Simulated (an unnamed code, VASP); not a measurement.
# ZrS2 in VASP and in the unnamed code

```
Zr S
1.0
     3.69138    0.00000    0.00000
    -1.84569    3.19683    0.00000
     0.00000    0.00000    6.04108
Zr S
1 2
Direct
  0.00000 0.00000 0.00000
  0.66667 0.33333 0.76209
  0.33333 0.66667 0.23791
```

Alike in both runs: task relaxation of the atoms; functional PBE; dispersion D3(BJ); k mesh 9 × 9 × 6; occupations gaussian, width 0.02 eV; no spin polarisation.

|  | VASP | unnamed code |
| --- | --- | --- |
| version | VASP 6.6.1 | unnamed code |
| potentials or method | VASP PAW PBE potentials, release 64 (Zr_sv, S) | scalar-relativistic, plane waves, PAW |
| plane-wave cutoff (eV) | 450 | 420 |
| valence electrons in the cell | 24 | 24 |

|  | VASP | unnamed code | unnamed code less VASP |
| --- | --- | --- | --- |
| gap on the k mesh at the Fermi level, each at its own relaxed structure (eV) | 1.05 | 1.05 | -0.001 |

The unnamed code's warnings: stress scf threshold loose.

How long it took:

|  | VASP | unnamed code |
| --- | --- | --- |
| wall time | not given | 9.7 s |
| run on | 1 core | 1 thread |
| processor | Intel Xeon 8259CL | Intel Xeon Platinum 8488C (Sapphire Rapids) |
| launch command | `mpirun -np 1 vasp_std > vasp.out` | `dft run input.yaml --threads 1 --pin off --max-ram 3072MiB --backend cpu --events-out ev --progress --plain --runs-dir out` |

Each time is that of a single run on a host shared with other jobs, which can slow it. The unnamed code's time covers its whole relaxation, of 3 steps. The unnamed code was a development build.
